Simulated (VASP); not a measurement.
# Na3Ga2F9 (P4/mmm) in VASP: single point with PBE

Aim: the single point of Na3Ga2F9 with PBE.

All numbers are computed with VASP 6.6.1; they aren't measurements. Logs are shortened: lines on timing, memory, paths and dates and some standing lists are left out, and cuts for length are marked.

### 1 The cell of the first run

The structure is tetragonal, space group P4/mmm (No. 123). The conventional cell has a = 3.923 Å, b = 3.923 Å, c = 14.511 Å, α = 90.00°, β = 90.00°, γ = 90.00°. Na (site symmetry 4/mmm) has 12 F at 2.61 to 2.77 Å and 8 Ga at 3.46 Å within 3.5 Å. Na (site symmetry 4mm) has 4 F at 2.30 Å and 1 Na at 2.40 Å within 3.0 Å. Ga (site symmetry 4mm) has 6 F at 1.77 to 2.07 Å within 2.4 Å. Within 2.9 Å of F (site symmetry 2mm) lie 2 Ga at 1.99 Å and 2 Na at 2.61 Å and 8 F at 2.61 to 2.89 Å. F (site symmetry mmm) has 4 Na at 2.30 Å and 4 F at 2.77 Å within 3.0 Å. Within 2.8 Å of F (site symmetry 4/mmm) lie 2 Ga at 2.07 Å and 8 F at 2.61 Å and 4 Na at 2.77 Å. F (site symmetry 4mm) has 1 Ga at 1.77 Å within 2.4 Å.

### 2 Single point, PBE, collinear spin (atoms taken out)

INCAR

```
SYSTEM = Na3Ga2F9
PREC = Accurate
ENCUT = 520
EDIFF = 1E-6
ISMEAR = 0
SIGMA = 0.1
LREAL = .False.
LASPH = .True.
NELM = 150
ALGO = Normal
ISIF = 2
LWAVE = .False.
LCHARG = .False.
ISPIN = 2
MAGMOM = 0 0 0 0 0 1 1 1 1 1 1 1 1 1
LORBIT = 11
GGA = PE
NBANDS = 72
```

KPOINTS

```
regular mesh
0
Gamma
  4 4 2
  0 0 0
```

POSCAR

```
Na3Ga2F9
1.0
    3.9231566138      0.0000000000      0.0000000000
    0.0000000000      3.9231566138      0.0000000000
    0.0000000000      0.0000000000     14.5106359408
Na Ga F
3 2 9
Direct
    0.5000000000      0.5000000000      0.0000000000
    0.5000000000      0.5000000000      0.4173613128
    0.5000000000      0.5000000000      0.5826386872
    0.0000000000      0.0000000000      0.8571911431
    0.0000000000      0.0000000000      0.1428088569
    0.5000000000      0.0000000000      0.8816102661
    0.5000000000      0.0000000000      0.1183897339
    0.5000000000      0.0000000000      0.5000000000
    0.0000000000      0.5000000000      0.8816102661
    0.0000000000      0.5000000000      0.1183897339
    0.0000000000      0.5000000000      0.5000000000
    0.0000000000      0.0000000000      0.0000000000
    0.0000000000      0.0000000000      0.2647811470
    0.0000000000      0.0000000000      0.7352188530
```

Potentials or basis: VASP PAW PBE potentials, release 64 (Na_pv, Ga_d, F).

Started as:

```bash
$ cat potpaw_PBE.64/Na_pv/POTCAR potpaw_PBE.64/Ga_d/POTCAR potpaw_PBE.64/F/POTCAR > POTCAR
$ mpirun -np 1 vasp_std > vasp.out
```

OUTCAR:

```text
SYSTEM = Na3Ga2F9
   PREC = Accurate
   ENCUT = 520
   EDIFF = 1E-6
   ISMEAR = 0
   LREAL = .False.
   LASPH = .True.
   NELM = 150
   ISIF = 2
   ISPIN = 2
   LORBIT = 11
   GGA = PE

 ion  position               nearest neighbor table
   1  0.500  0.500  0.000-
   2  0.500  0.500  0.417-   8 2.30  11 2.30   8 2.30  11 2.30   3 2.40
   3  0.500  0.500  0.583-   8 2.30  11 2.30   8 2.30  11 2.30   2 2.40
   4  0.000  0.000  0.857-  14 1.77   9 1.99   6 1.99   9 1.99   6 1.99  12 2.07
   5  0.000  0.000  0.143-  13 1.77  10 1.99   7 1.99  10 1.99   7 1.99  12 2.07
   6  0.500  0.000  0.882-   4 1.99   4 1.99
   7  0.500  0.000  0.118-   5 1.99   5 1.99
   8  0.500  0.000  0.500-   2 2.30   3 2.30   2 2.30   3 2.30
   9  0.000  0.500  0.882-   4 1.99   4 1.99
  10  0.000  0.500  0.118-   5 1.99   5 1.99
  11  0.000  0.500  0.500-   2 2.30   3 2.30   2 2.30   3 2.30
  12  0.000  0.000  0.000-   4 2.07   5 2.07
  13  0.000  0.000  0.265-   5 1.77
  14  0.000  0.000  0.735-   4 1.77

  LATTYP: Found a simple tetragonal cell.
 ALAT       =     3.9231566138
 C/A-ratio  =     3.6987144204

  Lattice vectors:

 A1 = (   3.9231566138,   0.0000000000,   0.0000000000)
 A2 = (   0.0000000000,   3.9231566138,   0.0000000000)
 A3 = (   0.0000000000,   0.0000000000,  14.5106359408)

Analysis of symmetry for initial positions (statically):
=====================================================================
 Subroutine PRICEL returns:
 Original cell was already a primitive cell.

 Routine SETGRP: Setting up the symmetry group for a
 simple tetragonal supercell.

 Subroutine GETGRP returns: Found 16 space group operations
 (whereof 16 operations were pure point group operations)
 out of a pool of 16 trial point group operations.

The static configuration has the point symmetry D_4h.

Analysis of symmetry for dynamics (positions and initial velocities):
=====================================================================
 Subroutine PRICEL returns:
 Original cell was already a primitive cell.

 Routine SETGRP: Setting up the symmetry group for a
 simple tetragonal supercell.

 Subroutine GETGRP returns: Found 16 space group operations
 (whereof 16 operations were pure point group operations)
 out of a pool of 16 trial point group operations.

The dynamic configuration has the point symmetry D_4h.

Analysis of structural, dynamic, and magnetic symmetry:
[... 1019 lines left out ...]
     66       9.0918      0.00000
     67       9.0918      0.00000
 Fermi energy:         0.7068913224

 spin component 2

 k-point     1 :       0.0000    0.0000    0.0000
  band No.  band energies     occupation
      1     -25.7016      1.00000
      2     -25.5446      1.00000
      3     -24.9189      1.00000
      4     -24.9037      1.00000
      5     -24.5106      1.00000
      6     -24.3080      1.00000
[... 829 lines left out ...]
     66       9.0843      0.00000
     67       9.0843      0.00000
 [bands above 67 left out]

------------------------ aborting loop because EDIFF is reached ----------------------------------------

  FORCE on cell =-STRESS in cart. coord.  units (eV):
  Direction    XX          YY          ZZ          XY          YZ          ZX
  --------------------------------------------------------------------------------------
  -------------------------------------------------------------------------------------
  Total        0.1559560      0.1559560      0.8529871      0.0000000      0.0000000      0.0000000
  in kB        1.1188062      1.1188062      6.1192093      0.0000000      0.0000000      0.0000000
  external PRESSURE =       2.7856072 kB  Pullay stress =       0.0000000 kB

 VOLUME and BASIS-vectors are now :
 -----------------------------------------------------------------------------
  energy-cutoff  :      520.00
  volume of cell :      223.34
      direct lattice vectors                 reciprocal lattice vectors
     3.923156614  0.000000000  0.000000000     0.254896783  0.000000000  0.000000000
     0.000000000  3.923156614  0.000000000     0.000000000  0.254896783  0.000000000
     0.000000000  0.000000000 14.510635941     0.000000000  0.000000000  0.068914967

 POSITION                                       TOTAL-FORCE (eV/Angst)
 -----------------------------------------------------------------------------------
      1.96158      1.96158      0.00000         0.000000      0.000000      0.000000
      1.96158      1.96158      6.05618         0.000000     -0.000000     -0.028239
      1.96158      1.96158      8.45446        -0.000000     -0.000000      0.028239
      0.00000      0.00000     12.43839        -0.000000      0.000000      0.069852
      0.00000      0.00000      2.07225         0.000000      0.000000     -0.069852
      1.96158      0.00000     12.79273         0.000000      0.000000      0.024075
      1.96158      0.00000      1.71791         0.000000      0.000000     -0.024075
      1.96158      0.00000      7.25532         0.000000      0.000000      0.000000
      0.00000      1.96158     12.79273         0.000000      0.000000      0.024075
      0.00000      1.96158      1.71791        -0.000000      0.000000     -0.024075
      0.00000      1.96158      7.25532         0.000000      0.000000      0.000000
      0.00000      0.00000      0.00000         0.000000      0.000000      0.000000
      0.00000      0.00000      3.84214         0.000000      0.000000      0.162137
      0.00000      0.00000     10.66849        -0.000000      0.000000     -0.162137
 -----------------------------------------------------------------------------------
    total drift:                                0.000000      0.000000      0.000000

  FREE ENERGIE OF THE ION-ELECTRON SYSTEM (eV)
  ---------------------------------------------------
  free  energy   TOTEN  =       -59.9860716812 eV

  energy  without entropy=      -59.9589455063  energy(sigma->0) =      -59.97250859

 total charge

# of ion       s       p       d       tot
------------------------------------------
    1        0.028   5.968   0.000   5.996
    2        0.042   5.980   0.000   6.022
    3        0.042   5.980   0.000   6.022
    4        0.657   0.604  10.229  11.490
    5        0.657   0.604  10.229  11.490
    6        1.739   4.366   0.000   6.105
    7        1.739   4.366   0.000   6.105
    8        1.735   4.316   0.000   6.051
    9        1.739   4.366   0.000   6.105
   10        1.739   4.366   0.000   6.105
   11        1.735   4.316   0.000   6.051
   12        1.742   4.355   0.000   6.097
   13        1.742   4.329   0.000   6.071
   14        1.742   4.329   0.000   6.071
--------------------------------------------------
tot         17.080  58.244  20.458  95.782

 magnetization (x)

# of ion       s       p       d       tot
------------------------------------------
    1       -0.000  -0.000   0.000  -0.000
    2        0.001   0.000   0.000   0.001
    3        0.001   0.000   0.000   0.001
    4       -0.001  -0.000  -0.000  -0.001
    5       -0.001  -0.000  -0.000  -0.001
    6       -0.000  -0.000   0.000  -0.000
    7       -0.000  -0.000   0.000  -0.000
    8       -0.001  -0.131   0.000  -0.132
    9       -0.000  -0.000   0.000  -0.000
   10       -0.000  -0.000   0.000  -0.000
   11       -0.001  -0.131   0.000  -0.132
   12       -0.000   0.000   0.000  -0.000
   13        0.000  -0.000   0.000  -0.000
   14        0.000  -0.000   0.000  -0.000
--------------------------------------------------
tot         -0.002  -0.261  -0.000  -0.263
```

OSZICAR:

```text
N       E                     dE             d eps       ncg     rms          rms(c)
DAV:   1     0.161495714548E+04    0.16150E+04   -0.51782E+04  4112   0.202E+03
DAV:   2     0.242063931515E+03   -0.13729E+04   -0.12539E+04  3888   0.676E+02
[... 20 lines left out ...]
DAV:  23    -0.599860743404E+02    0.25728E-04   -0.95706E-05  3576   0.412E-02    0.292E-02
DAV:  24    -0.599860706441E+02    0.36963E-05   -0.33362E-05  3488   0.248E-02    0.176E-02
DAV:  25    -0.599860719496E+02   -0.13055E-05   -0.20455E-05  3440   0.176E-02    0.722E-03
DAV:  26    -0.599860730541E+02   -0.11045E-05   -0.99212E-06  3088   0.117E-02    0.103E-02
DAV:  27    -0.599860718035E+02    0.12506E-05   -0.36968E-06  2840   0.752E-03    0.222E-03
DAV:  28    -0.599860716812E+02    0.12234E-06   -0.53406E-07  2648   0.297E-03
   1 F= -.59986072E+02 E0= -.59972509E+02  d E =-.271262E-01  mag=    -0.2893
```

Run time: 17 min. Hardware: 1 thread of Intel Xeon 8481C, shared host; peak memory 0.53 GiB.

Results:

```yaml
Free_energy: -59.9861 eV
Pressure: 0.3 GPa
Largest_force: 0.162 eV/Å
Net_moment: -0.29 μB per cell
Site_moments: Na -0.00, +0.00 (each value once); Ga -0.00; F -0.00, -0.13 (each value once) μB
Valence_electrons_inside_the_program's_atomic_spheres: Na 6.00, 6.02 (each value once); Ga 11.49; F 6.11, 6.05, 6.10, 6.07 (each value once)
```

Forces in eV/Å, atoms in the order of the input:
```
Na   0.000  0.000  0.000
Na   0.000  0.000 -0.028
Na   0.000  0.000  0.028
Ga   0.000  0.000  0.070
Ga   0.000  0.000 -0.070
F    0.000  0.000  0.024
F    0.000  0.000 -0.024
F    0.000  0.000  0.000
F    0.000  0.000  0.024
F    0.000  0.000 -0.024
F    0.000  0.000  0.000
F    0.000  0.000  0.000
F    0.000  0.000  0.162
F    0.000  0.000 -0.162
```

Caveat: the k points lie up to 0.40 Å⁻¹ apart; the cell differs from its parent crystal (atoms taken out).
